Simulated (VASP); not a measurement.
Wanted: the native input for a VASP 6.6.1 run.

```
Task                   : single point
Functional             : PBE
Potentials or basis    : VASP PAW PBE potentials, release 64 (Rh_pv, N)
Cutoff                 : 600 eV
k mesh                 : 10 × 10 × 9
Occupations            : fermi-dirac, width 0.05 eV
Spin                   : no spin polarisation
Dipole correction      : no
Further INCAR settings : ALGO = Normal; EDIFF = 1e-06; NBANDS = 17
```

The structure of RhN lies in POSCAR:

```
RhN
1.0
    2.9628278700      0.0000000000      0.0000000000
   -1.4814139400      2.5658842000      0.0000000000
    0.0000000000      0.0000000000      2.8915732100
Rh N
1 1
Direct
    0.0000000000      0.0000000000      0.0000000000
    0.6666666667      0.3333333333      0.5000000000
```

The input as run:

INCAR

```
SYSTEM = RhN
PREC = Accurate
ENCUT = 600
EDIFF = 1E-6
ISMEAR = -1
SIGMA = 0.05
LREAL = .FALSE.
LASPH = .TRUE.
NELM = 120
ALGO = Normal
ISIF = 2
LWAVE = .FALSE.
LCHARG = .FALSE.
GGA = PE
NBANDS = 17
GGA_COMPAT = .FALSE.
```

KPOINTS

```
regular mesh
0
G
  10 10 9
  0 0 0
```

Potentials or basis: VASP PAW PBE potentials, release 64 (Rh_pv, N).

Launch:

```bash
$ cat potpaw_PBE.64/Rh_pv/POTCAR potpaw_PBE.64/N/POTCAR > POTCAR
$ mpirun -np 1 vasp_std > vasp.out
```

It gave:

```yaml
Pressure: -10.7 GPa
Band_gap_on_the_k_mesh: zero (bands 10 and 11 overlap by 0.87 eV)
```

Caveat: the cell stands under tension.

Wall time 23 s on 1 thread of Intel Xeon 8259CL, on a shared host, peak memory 0.16 GiB.
